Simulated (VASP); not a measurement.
## Zn4CdSe5 (an interface model): single point with PBEsol

System: Zn4CdSe5 (an interface model).

```
Zn Cd Se
1.0
     3.97661    0.00000    0.00000
    -1.98830    3.44384    0.00000
     0.00000    0.00000   33.59609
Zn Cd Se
8 2 10
Direct
  0.33333 0.66667 0.00009
  0.33333 0.66667 0.19452
  0.33333 0.66667 0.38895
  0.33333 0.66667 0.58338
  0.66667 0.33333 0.09731
  0.66667 0.33333 0.29174
  0.66667 0.33333 0.48616
  0.66667 0.33333 0.68059
  0.33333 0.66667 0.77780
  0.66667 0.33333 0.88895
  0.33333 0.66667 0.07282
  0.33333 0.66667 0.26725
  0.33333 0.66667 0.46167
  0.33333 0.66667 0.65610
  0.33333 0.66667 0.86095
  0.66667 0.33333 0.17003
  0.66667 0.33333 0.36446
  0.66667 0.33333 0.55889
  0.66667 0.33333 0.75331
  0.66667 0.33333 0.97209
```

* Program: VASP 6.6.1
* Task: single point
* Functional: PBEsol
* Potentials or basis: VASP PAW PBE potentials, release 64 (Zn, Cd, Se)
* Cutoff: 400 eV
* k mesh: 6 × 6 × 1
* Occupations: fermi-dirac, width 0.05 eV
* Spin: no spin polarisation

| Item | Value |
| --- | --- |
| Pressure | 2.0 GPa |
| Largest force | 1.860 eV/Å |
| Band gap on the k mesh | 0.59 eV |

Forces in eV/Å, atoms in the order of the input:
```
Zn   0.000  0.000 -0.490
Zn   0.000  0.000 -0.070
Zn   0.000  0.000 -0.069
Zn   0.000  0.000 -0.070
Zn   0.000  0.000 -0.093
Zn   0.000  0.000 -0.074
Zn   0.000  0.000 -0.073
Zn   0.000  0.000 -0.069
Cd   0.000  0.000  1.860
Cd   0.000  0.000  1.463
Se   0.000  0.000 -0.011
Se   0.000  0.000  0.072
Se   0.000  0.000  0.071
Se   0.000  0.000  0.066
Se   0.000  0.000 -1.403
Se   0.000  0.000  0.072
Se   0.000  0.000  0.071
Se   0.000  0.000  0.071
Se   0.000  0.000 -1.285
Se   0.000  0.000 -0.040
```

Stress tensor (GPa, compression positive):
```
 3.19  0.00  0.00
 0.00  3.19  0.00
 0.00  0.00 -0.49
```

Levels at points of the mesh, in eV from the valence-band top:
| k point | band 87 | band 88 | band 89 | band 90 | band 91 | band 92 | band 93 | band 94 |
| --- | --- | --- | --- | --- | --- | --- | --- | --- |
| (0.00, 0.00, 0.00) | -0.29 | -0.29 | 0.00 | 0.00 | 0.59 | 1.47 | 1.56 | 1.60 |
| (0.50, 0.00, 0.00) | -1.57 | -1.57 | -1.44 | -1.01 | 1.93 | 1.97 | 2.26 | 2.35 |

Wall time 11 min on 1 thread of Oxide Virtual Turin-like Processor, on a shared host, peak memory 0.5 GiB.

Caveat: semilocal functionals underestimate gaps, and a narrow one can read as zero; the PAW data sets were made with another functional, which shifts forces and pressure a little.
